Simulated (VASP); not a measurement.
# Mg2Ge in VASP: relaxation of the atoms with PBE

Aim: the relaxation of the atoms of Mg2Ge with PBE.

Everything below comes from runs of VASP 6.6.1. Logs are shortened: lines on timing, memory, paths and dates and some standing lists are left out, and cuts for length are marked.

## Step 1: The cell of the first run

The cell holds a slab with vacuum, 9 atoms: a = 4.510 Å, b = 4.510 Å, c = 30.126 Å, α = 90.00°, β = 90.00°, γ = 120.00°.

## Step 2: Relaxation of the atoms, PBE

Contents of INCAR:

```
PREC = Accurate ; ENCUT = 520
EDIFF = 1E-7 ; ISMEAR = 0
SIGMA = 0.1 ; LREAL = F
LASPH = T ; NELM = 120
ALGO = Normal ; ISIF = 2
LWAVE = F ; LCHARG = F
LDIPOL = T ; IDIPOL = 3
DIPOL = 0.5 0.5 0.505 ; GGA = PE
IBRION = 2 ; NSW = 60
EDIFFG = -0.04 ; GGA_COMPAT = F
NELMIN = 4 ; NELMDL = -8
KPAR = 4
```

Contents of KPOINTS:

```
regular mesh
0
Gamma
  9 9 1
```

Contents of POSCAR:

```
Mg2Ge
1.0
    4.5099270500      0.0000000000      0.0000000000
   -2.2549635300      3.9057113900      0.0000000000
    0.0000000000      0.0000000000     30.1264352274
Mg Ge
6 3
Selective dynamics
Direct
    0.6666666700      0.3333333300      0.3319343933  F F F
    0.0000000000      0.0000000000      0.3930491653  F F F
    0.3333333300      0.6666666700      0.4541639280  F F F
    0.6666666700      0.3333333300      0.5152786907  T T T
    0.0000000000      0.0000000000      0.5763934533  T T T
    0.3333333300      0.6666666700      0.6375082253  T T T
    0.6666666700      0.3333333300      0.4236065467  F F F
    0.3333333300      0.6666666700      0.5458360720  T T T
    0.0000000000      0.0000000000      0.6680656067  T T T
```

Potentials or basis: VASP PAW PBE potentials, release 64 (Mg, Ge_d).

Run with:

```sh
$ cat potpaw_PBE.64/Mg/POTCAR potpaw_PBE.64/Ge_d/POTCAR > POTCAR
$ mpirun -np 4 vasp_std > vasp.out
```

OUTCAR:

```text
PREC = Accurate
   ENCUT = 520
   EDIFF = 1E-7
   ISMEAR = 0
   LREAL = F
   LASPH = T
   NELM = 120
   ISIF = 2
   GGA = PE
   IBRION = 2
   NSW = 60
   EDIFFG = -0.04
   NELMIN = 4
   NELMDL = -8

 ion  position               nearest neighbor table
   1  0.667  0.333  0.332-   7 2.76   2 3.19   2 3.19   2 3.19
   2  0.000  0.000  0.393-   7 2.76   7 2.76   7 2.76   3 3.19   3 3.19   3 3.19   1 3.19   1 3.19
                             1 3.19
   3  0.333  0.667  0.454-   8 2.76   7 2.76   7 2.76   7 2.76   4 3.19   4 3.19   2 3.19   2 3.19
                             2 3.19   4 3.19
   4  0.667  0.333  0.515-   7 2.76   8 2.76   8 2.76   8 2.76   3 3.19   3 3.19   5 3.19   5 3.19
                             5 3.19   3 3.19
   5  0.000  0.000  0.576-   8 2.76   8 2.76   8 2.76   9 2.76   4 3.19   4 3.19   4 3.19   6 3.19
                             6 3.19   6 3.19
   6  0.333  0.667  0.638-   9 2.76   9 2.76   9 2.76   8 2.76   5 3.19   5 3.19   5 3.19
   7  0.667  0.333  0.424-   4 2.76   3 2.76   3 2.76   2 2.76   2 2.76   2 2.76   3 2.76   1 2.76

   8  0.333  0.667  0.546-   3 2.76   4 2.76   4 2.76   5 2.76   5 2.76   5 2.76   4 2.76   6 2.76

   9  0.000  0.000  0.668-   6 2.76   6 2.76   6 2.76   5 2.76

  LATTYP: Found a hexagonal cell.
 ALAT       =     4.5099270500
 C/A-ratio  =     6.6800271697

  Lattice vectors:

 A1 = (   4.5099270500,   0.0000000000,   0.0000000000)
 A2 = (  -2.2549635300,   3.9057113900,   0.0000000000)
 A3 = (   0.0000000000,   0.0000000000,  30.1264352274)

Analysis of symmetry for initial positions (statically):
=====================================================================
 Subroutine PRICEL returns:
 Original cell was already a primitive cell.

 Routine SETGRP: Setting up the symmetry group for a
 hexagonal supercell.

 Subroutine GETGRP returns: Found  6 space group operations
 (whereof  6 operations were pure point group operations)
 out of a pool of 24 trial point group operations.

The static configuration has the point symmetry C_3v.

Analysis of symmetry for dynamics (positions and initial velocities):
=====================================================================
 Subroutine PRICEL returns:
 Original cell was already a primitive cell.

 Routine SETGRP: Setting up the symmetry group for a
 hexagonal supercell.

 Subroutine GETGRP returns: Found  6 space group operations
 (whereof  6 operations were pure point group operations)
 out of a pool of 24 trial point group operations.

The dynamic configuration has the point symmetry C_3v.

Analysis of constrained symmetry for selective dynamics:
=====================================================================
 Subroutine PRICEL returns:
 Original cell was already a primitive cell.

 Routine SETGRP: Setting up the symmetry group for a
 hexagonal supercell.

 Subroutine GETGRP returns: Found  6 space group operations
 (whereof  6 operations were pure point group operations)
 out of a pool of 24 trial point group operations.

The constrained configuration has the point symmetry C_3v.

 Subroutine INISYM returns: Found  6 space group operations
 (whereof  6 operations are pure point group operations),
 and found     1 'primitive' translations

----------------------------------------------------------------------------------------

                                     Primitive cell

  volume of cell :     530.6613

  direct lattice vectors                    reciprocal lattice vectors
     4.509927050  0.000000000  0.000000000     0.221733077  0.128017652  0.000000000
    -2.254963530  3.905711390  0.000000000     0.000000000  0.256035303  0.000000000
     0.000000000  0.000000000 30.126435227     0.000000000  0.000000000  0.033193439

  length of vectors
     4.509927050  4.509927049 30.126435227     0.256035303  0.256035303  0.033193439

  position of ions in fractional coordinates (direct lattice)
     0.666666670  0.333333330  0.331934393
     0.000000000  0.000000000  0.393049165
     0.333333330  0.666666670  0.454163928
     0.666666670  0.333333330  0.515278691
     0.000000000  0.000000000  0.576393453
     0.333333330  0.666666670  0.637508225
     0.666666670  0.333333330  0.423606547
[... 49 lines left out ...]
  0.222222  0.111111  0.000000     12.000000
  0.333333  0.111111  0.000000     12.000000
  0.444444  0.111111  0.000000      6.000000
  0.222222  0.222222  0.000000      6.000000
  0.333333  0.222222  0.000000     12.000000
  0.333333  0.333333  0.000000      2.000000
   k-points           NKPTS =     12   k-points in BZ     NKDIM =     12   number of bands    NBANDS=     32
   number of dos      NEDOS =    301   number of ions     NIONS =      9
   total plane-waves  NPLWV = 290304
   dimension x,y,z NGX =    36 NGY =   36 NGZ =  224
   dimension x,y,z NGXF=    72 NGYF=   72 NGZF=  448
   ions per type =               6   3
   NGX,Y,Z   is equivalent  to a cutoff of  13.27, 13.27, 12.36 a.u.
   NGXF,Y,Z  is equivalent  to a cutoff of  26.54, 26.54, 24.72 a.u.
 SYSTEM =  unknown system
   PREC   = accura    normal or accurate (medium, high low for compatibility)
   ISTART =      0    job   : 0-new  1-cont  2-samecut
   ICHARG =      2    charge: 1-file 2-atom 10-const
   ISPIN  =      1    spin polarized calculation?
   LNONCOLLINEAR =      F non collinear calculations
   LSORBIT =      F    spin-orbit coupling
   LASPH  =      T    aspherical Exc in radial PAW
   ENCUT  =  520.0 eV  38.22 Ry    6.18 a.u.   8.39  8.39 56.02*2*pi/ulx,y,z
   NELM   =    120;   NELMIN=  4; NELMDL= -8     # of ELM steps
   EDIFF  = 0.1E-06   stopping-criterion for ELM
   LREAL  =      F    real-space projection
   EDIFFG = -.4E-01   stopping-criterion for IOM
   NSW    =     60    number of steps for IOM
   IBRION =      2    ionic relax: 0-MD 1-quasi-New 2-CG
   NFREE  =      1    steps in history (QN), initial steepest desc. (CG)
   ISIF   =      2    stress and relaxation
   ISYM   =      2    0-nonsym 1-usesym 2-fastsym
   POTIM  = 0.5000    time-step for ionic-motion
   TEBEG  =    0.0;   TEEND  =   0.0 temperature during run
   PSTRESS=    0.0 pullay stress
   NELECT =      54.0000    total number of electrons
   NUPDOWN=      -1.0000    fix difference up-down
   EMIN   =  10.00;   EMAX   =-10.00  energy-range for DOS
   EFERMI =   0.00;   METHOD = LEGACY
   ISMEAR =     0;   SIGMA  =   0.10  broadening in eV -4-tet -1-fermi 0-gaus
   EFERMI_NEDOS =   21; number of points for ismear=-14 and -15
   IALGO  =     38    algorithm
   IMIX   =      4    mixing-type and parameters
     AMIX     =   0.40;   BMIX     =  1.00
     AMIX_MAG =   1.60;   BMIX_MAG =  1.00
  volume/ion in A,a.u.               =      58.96       397.90
  Fermi-wavevector in a.u.,A,eV,Ry     =   0.764305  1.444328  7.948017  0.584163
  Thomas-Fermi vector in A             =   1.864178
   LORBIT       =      0    0 simple, 1 ext, 2 COOP (PROOUT), +10 PAW based schemes
   GGA     = PE    functional components
   LHFCALC =     F    Hartree Fock is set to
   AEXX    =    0.0000 exact exchange contribution
   IVDW    =     0    specifies the selected vdW correction
   LEPSILON=     F    determine dielectric tensor
   LRPA    =     F    only Hartree local field effects (RPA)
 conjugate gradient relaxation of ions
 non-spin polarized calculation
 Gauss-broadening in eV      SIGMA  =   0.10
  energy-cutoff  :      520.00
  volume of cell :      530.66
 maximum number of plane-waves:     14375
 NGX is ok and might be reduce to    36

 dipolmoment           0.000000      0.000000     -0.000023 electrons x Angstroem

--------------------------------------- Ionic step        1  -------------------------------------------

 number of electron      54.0000039 magnetization

 Free energy of the ion-electron system (eV)
  ---------------------------------------------------
  ext. energy  EPLUGINS =         0.00000000
  ---------------------------------------------------
  free energy    TOTEN  =       -21.51203442 eV

  energy without entropy =      -21.47738968  energy(sigma->0) =      -21.49471205

------------------------ aborting loop because EDIFF is reached ----------------------------------------

  FORCE on cell =-STRESS in cart. coord.  units (eV):
  Direction    XX          YY          ZZ          XY          YZ          ZX
  --------------------------------------------------------------------------------------
  -------------------------------------------------------------------------------------
  Total       -1.2071218     -1.2071218      2.2294546      0.0000000     -0.0000000      0.0000000
  in kB       -3.6445528     -3.6445528      6.7311893      0.0000000     -0.0000000      0.0000000
  external PRESSURE =      -0.1859721 kB  Pullay stress =       0.0000000 kB
[... 110 lines left out ...]
  FREE ENERGIE OF THE ION-ELECTRON SYSTEM (eV)
  ---------------------------------------------------
  free  energy   TOTEN  =       -21.5267752749 eV

  energy  without entropy=      -21.4916741284  energy(sigma->0) =      -21.50922470

[... ionic steps 4 to 7 ...]

--------------------------------------- Ionic step        8  -------------------------------------------

 number of electron      54.0000042 magnetization

------------------------ aborting loop because EDIFF is reached ----------------------------------------
[... 81 lines left out ...]
--------------------------------------- Ionic step       10  -------------------------------------------

 number of electron      54.0000021 magnetization

 dipolmoment           0.000000      0.000000      0.144719 electrons x Angstroem

 Free energy of the ion-electron system (eV)
  ---------------------------------------------------
  ext. energy  EPLUGINS =         0.00000000
  ---------------------------------------------------
  free energy    TOTEN  =       -21.54325504 eV

  energy without entropy =      -21.50670532  energy(sigma->0) =      -21.52498018

 E-fermi :  -1.5163     XC(G=0):  -4.0884

 val. band max:       -1.5183913258   @ k =   0.0000   0.0000   0.0000
 cond. band min:      -1.5052182349   @ k =   0.3333   0.1111   0.0000
 fundamental gap:      0.0131730909
 Fermi energy:        -1.5162909261

 k-point     1 :       0.0000    0.0000    0.0000
  band No.  band energies     occupation
      1     -25.3971      2.00000
      2     -25.3805      2.00000
      3     -25.3805      2.00000
      4     -25.3576      2.00000
      5     -25.3576      2.00000
      6     -25.3307      2.00000
[... 409 lines left out ...]
     31       1.0427      0.00000
     32       1.0854      0.00000

------------------------ aborting loop because EDIFF is reached ----------------------------------------

 vacuum level on the upper side and lower side of the slab       (xc-potential included)         0.659        -0.797

  FORCE on cell =-STRESS in cart. coord.  units (eV):
  Direction    XX          YY          ZZ          XY          YZ          ZX
  --------------------------------------------------------------------------------------
  -------------------------------------------------------------------------------------
  Total       -1.3614880     -1.3614880      0.4265506      0.0000000      0.0000000      0.0000000
  in kB       -4.1106168     -4.1106168      1.2878455      0.0000000      0.0000000      0.0000000
  external PRESSURE =      -2.3111293 kB  Pullay stress =       0.0000000 kB
[... 24 lines left out ...]
  FREE ENERGIE OF THE ION-ELECTRON SYSTEM (eV)
  ---------------------------------------------------
  free  energy   TOTEN  =       -21.5432550414 eV

  energy  without entropy=      -21.5067053206  energy(sigma->0) =      -21.52498018

 reached required accuracy - stopping structural energy minimisation

 vacuum level on the upper side and lower side of the slab         3.607         2.120
```

It took 13 min on 4 MPI ranks of Intel Xeon Platinum 8488C (Sapphire Rapids), shared host; peak memory 0.76 GiB.

Results:

```
Free energy               : -21.5433 eV
Energy gained by relaxing : 3.5 meV/atom
Ionic steps               : 10
Band gap on the k mesh    : zero (bands 27 and 28 overlap by 1.07 eV)
```

The path:
```tsv
step	energy change (eV)	largest force on free atoms (eV/Å)	pressure (GPa)
1	0.0000	0.2751	-0.02
2	-0.0068	0.2063	-0.03
3	-0.0147	0.0869	-0.04
4	-0.0148	0.1135	-0.04
5	-0.0168	0.1020	-0.05
6	-0.0218	0.0700	-0.09
7	-0.0282	0.0631	-0.16
8	-0.0274	0.1046	-0.28
9	-0.0298	0.0689	-0.22
10	-0.0312	0.0380	-0.23
```

Final structure:
```xyz
9
Lattice="4.5099 0.0000 0.0000 -2.2550 3.9057 0.0000 0.0000 0.0000 30.1264" Properties=species:S:1:pos:R:3 pbc="T T T"
Mg    2.2550    1.3019   10.0000
Mg    0.0000    0.0000   11.8412
Mg    0.0000    2.6038   13.6823
Mg    2.2550    1.3019   15.5917
Mg    0.0000    0.0000   17.4879
Mg    0.0000    2.6038   19.4006
Ge    2.2550    1.3019   12.7618
Ge    0.0000    2.6038   16.4714
Ge   -2.2550    3.9057   20.2590
```

Levels at points of the mesh, in eV from the Fermi level:
```csv
k point,band 25,band 26,band 27,band 28,band 29,band 30
"(0.00, 0.00, 0.00)",-0.08,0.00,0.95,0.95,1.22,1.58
```
